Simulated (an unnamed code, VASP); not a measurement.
# Te2Mo in VASP and in the unnamed code

```
Te Mo
1.0
     3.50388    0.00000    0.00000
    -1.75194    3.03445    0.00000
     0.00000    0.00000   24.76772
Te Mo
4 2
Direct
  0.33333 0.66667 0.18169
  0.33333 0.66667 0.32841
  0.50000 0.00000 0.47497
  0.50000 0.00000 0.62168
  0.66667 0.33333 0.25505
  0.83333 0.66667 0.54833
```

Alike in both runs: task single point; functional PBE; dispersion D3(BJ); k mesh 9 × 9 × 1; occupations gaussian, width 0.05 eV; no spin polarisation.

|  | VASP | unnamed code |
| --- | --- | --- |
| version | VASP 6.6.1 | unnamed code |
| potentials or method | VASP PAW PBE potentials, release 64 (Te, Mo_sv) | scalar-relativistic, plane waves, PAW |
| plane-wave cutoff (eV) | 520 | 420 |
| valence electrons in the cell | 52 | 92 |

|  | VASP | unnamed code | unnamed code less VASP |
| --- | --- | --- | --- |
| gap on the k mesh at the Fermi level (eV) | 1.09 | 1.09 | -0.004 |
| least direct gap on the mesh (eV) | 1.15 | 1.15 | 0.000 |
| rms of the force components (eV/Å) | 0.035 | 0.037 | +0.0019 |

VASP's potentials hold 52 valence electrons a cell and the unnamed code's 92, so a difference there can come from the potentials and not from the codes.

Spin-orbit coupling is off throughout.

How long it took:

- unnamed code: 22 s of wall time on 2 threads of an Arm Neoverse V2, started by `dft run input.yaml --threads 2 --pin off --max-ram 6144MiB --backend cpu --events-out ev --progress --plain --runs-dir out`.

Each time is that of a single run on a shared host, so it is rough. A time includes anything else that the run computed. The unnamed code was a development build. These times show the scale of the cost.
